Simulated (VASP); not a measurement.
A run of VASP 6.6.1:

File INCAR:

```
ALGO = Normal
EDIFF = 1E-6
ENCUT = 520
GGA = PE
ISIF = 2
ISMEAR = -1
ISPIN = 2
LASPH = T
LCHARG = F
LMAXMIX = 4
LORBIT = 11
LREAL = F
LWAVE = F
MAGMOM = 0 4 0 0 0 0 0 0
NBANDS = 32
NELM = 150
PREC = Accurate
SIGMA = 0.05
```

Contents of KPOINTS:

```
k-points
0
Gamma
  5 5 5
```

The input POSCAR:

```
BaMg6Mn
1.0
    5.1698630000      0.0000000000      0.0000000000
    0.0000000000      3.4355635000      5.9211415000
    0.0000000000     -3.4355635000      5.9211415000
Ba Mn Mg
1 1 6
Direct
    0.5000000000      0.6702360000      0.6702360000
    0.0000000000      0.8556590000      0.8556590000
    0.5000000000      0.1612840000      0.1612840000
    0.5000000000      0.6858000000      0.1510480000
    0.5000000000      0.1510480000      0.6858000000
    0.0000000000      0.3339980000      0.3339980000
    0.0000000000      0.8482310000      0.2937450000
    0.0000000000      0.2937450000      0.8482310000
```

Potentials or basis: VASP PAW PBE potentials, release 64 (Ba_sv, Mn_pv, Mg).

Launch:

```sh
$ cat potpaw_PBE.64/Ba_sv/POTCAR potpaw_PBE.64/Mn_pv/POTCAR potpaw_PBE.64/Mg/POTCAR > POTCAR
$ mpirun -np 1 vasp_std > vasp.out
```

Hardware: 1 thread of AMD EPYC 7R13, on a shared host.

**Question.** How long does it take, and how much memory?

**Answer.** Run time: 9.1 min on 1 thread of AMD EPYC 7R13, with other jobs on the host, peak memory 0.61 GiB. Counts: scf iterations 16, k points 27.
